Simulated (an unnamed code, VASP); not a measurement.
Mo: VASP beside the unnamed code

```
Mo
1.0
    -1.55868    1.55868    1.55868
     1.55868   -1.55868    1.55868
     1.55868    1.55868   -1.55868
Mo
1
Direct
  0.00000 0.00000 0.00000
```

Change from the starting cell: functional lda, volume scaled by 0.96.

Alike in both runs: task single point; functional LDA; k mesh 16 × 16 × 16; occupations fermi-dirac, width 0.03 eV; no spin polarisation.

```csv
,VASP,unnamed code
version,VASP 6.6.1,unnamed code
potentials or method,"VASP PAW LDA potentials, release 64 (Mo_sv), cutoff 500 eV","all-electron LAPW, scalar-relativistic"
```

|  | VASP | unnamed code | unnamed code less VASP |
| --- | --- | --- | --- |
| pressure (GPa) | -0.6 | -1.7 | -1.11 |

LDA's correlation is that of Perdew and Zunger in VASP and of Perdew and Wang (1992) in the unnamed code. The unnamed code ran all-electron here, and VASP with PAW potentials.

Run times:

- unnamed code: 13 s of wall time on 1 thread of an Arm Neoverse V2, started by `dft run input.yaml --threads 1 --pin off --max-ram 2048MiB --backend cpu --events-out ev --progress --plain --runs-dir out`.

Each run was timed once on a host shared with other jobs, which can slow it. A time includes anything else that the run computed. The unnamed code was a development build.
